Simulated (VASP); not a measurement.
Wanted: the native input for a VASP 6.6.1 run.

| Property | Result |
| --- | --- |
| Task | single point |
| Functional | PBE |
| Potentials or basis | VASP PAW PBE potentials, release 64 (F, Rb_sv, Cs_sv, Cr_pv) |
| Cutoff | 600 eV |
| k mesh | 4 × 4 × 4 |
| Occupations | fermi-dirac, width 0.0879 eV |
| Spin | no spin polarisation |
| Dipole correction | no |
| Further INCAR settings | ALGO = Normal; EDIFF = 1e-06; NBANDS = 52 |

The structure of CsRb2CrF6 lies in POSCAR:

```
CsRb2CrF6
1.0
    0.0000000000      4.4551410000      4.4551410000
    4.4551410000      0.0000000000      4.4551410000
    4.4551410000      4.4551410000      0.0000000000
F Rb Cs Cr
6 2 1 1
Direct
    0.7800000000      0.2200000000      0.2200000000
    0.2200000000      0.7800000000      0.2200000000
    0.2200000000      0.7800000000      0.7800000000
    0.7800000000      0.2200000000      0.7800000000
    0.2200000000      0.2200000000      0.7800000000
    0.7800000000      0.7800000000      0.2200000000
    0.2500000000      0.2500000000      0.2500000000
    0.7500000000      0.7500000000      0.7500000000
    0.5000000000      0.5000000000      0.5000000000
    0.0000000000      0.0000000000      0.0000000000
```

These files were run (other wordings do the same):

INCAR

```
PREC = Accurate
ENCUT = 600
EDIFF = 1E-6
ISMEAR = -1
SIGMA = 0.0879
LREAL = F
LASPH = T
NELM = 120
ALGO = Normal
ISIF = 2
LWAVE = F
LCHARG = F
GGA = PE
NBANDS = 52
GGA_COMPAT = F
```

KPOINTS

```
regular mesh
0
Gamma
  4 4 4
```

Potentials or basis: VASP PAW PBE potentials, release 64 (F, Rb_sv, Cs_sv, Cr_pv).

The run is started by

```sh
$ cat potpaw_PBE.64/F/POTCAR potpaw_PBE.64/Rb_sv/POTCAR potpaw_PBE.64/Cs_sv/POTCAR potpaw_PBE.64/Cr_pv/POTCAR > POTCAR
$ mpirun -np 1 vasp_std > vasp.out
```

It gave:

```yaml
Pressure: 6.1 GPa
Largest_force: 1.897 eV/Å
```

Caveat: an odd number of electrons without spin polarisation forces a metal; a magnetic or distorted state may lie lower; the run has no spin polarisation.

It took 120 s on 1 thread of Intel(R) Xeon(R) Platinum 8259CL CPU @ 2.50GHz (Skylake/Cascade Lake) (shared host), peak memory 0.4 GiB.
